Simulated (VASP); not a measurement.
Write the native input for VASP 6.6.1 that does the following.

| Item | Value |
| --- | --- |
| Task | single point |
| Functional | PBE |
| Potentials or basis | VASP PAW PBE potentials, release 64 (P, In_d, Bi_d) |
| Cutoff | 520 eV |
| k mesh | 2 × 2 × 2 |
| Occupations | fermi-dirac, width 0.039 eV |
| Spin | no spin polarisation |
| Dipole correction | no |
| Further INCAR settings | LREAL = Auto; ALGO = Normal; EDIFF = 1e-06; NBANDS = 106 |

The structure of In2BiP lies in POSCAR:

```
In2BiP
1.0
    9.0035880000      0.0000000000      0.0000000000
    0.0000000000      9.0035880000      0.0000000000
    0.0000000000      0.0000000000      6.4286520000
P In Bi
4 8 4
Direct
    0.0019475569     -0.0027550128      0.0076033047
   -0.0127514720      0.5034158604      0.0140312464
    0.4861778438     -0.0044769929      0.0061661449
    0.4926660349      0.4941568850      0.0056175074
   -0.0081704094      0.2473861532      0.7856051315
    0.2489698551      0.0034512908      0.2194254721
    0.0099995691      0.7481367428      0.7853904676
    0.2496743520      0.4978099842      0.2241907013
    0.5039011114      0.2511476536      0.7782308017
    0.7564085562      0.0005162386      0.2172032333
    0.5009150796      0.7523937124      0.7830453414
    0.7365964547      0.5001758188      0.2226846312
    0.2510482488      0.2458160014      0.4910492900
    0.2543105038      0.7524589086      0.4982598218
    0.7469305570      0.2533705452      0.4925657821
    0.7487415017      0.7493833569      0.4961750924
```

One way to write it, as run:

INCAR

```
ALGO = Normal
EDIFF = 1E-6
ENCUT = 520
GGA = PE
ISIF = 2
ISMEAR = -1
LASPH = True
LCHARG = False
LREAL = Auto
LWAVE = False
NBANDS = 106
NELM = 80
PREC = Accurate
SIGMA = 0.039
```

KPOINTS

```
k-points
0
Gamma
  2 2 2
```

Potentials or basis: VASP PAW PBE potentials, release 64 (P, In_d, Bi_d).

Run with:

```bash
$ cat potpaw_PBE.64/P/POTCAR potpaw_PBE.64/In_d/POTCAR potpaw_PBE.64/Bi_d/POTCAR > POTCAR
$ mpirun -np 1 vasp_std > vasp.out
```

Results of the run:

* Pressure: 0.6 GPa
* Largest force: 1.054 eV/Å
* Band gap on the k mesh: 0.03 eV

Caveat: the k points lie up to 0.49 Å⁻¹ apart; the atoms stand as in a frame of molecular dynamics; spin-orbit coupling is left out, which moves the levels of the heavy elements; forces of over 1 eV/Å act on the atoms, so gaps and moduli don't describe the material at rest.

Run time: 13 min on 1 thread of Intel(R) Xeon(R) Platinum 8488C (Sapphire Rapids), on a shared host, peak memory 0.67 GiB.
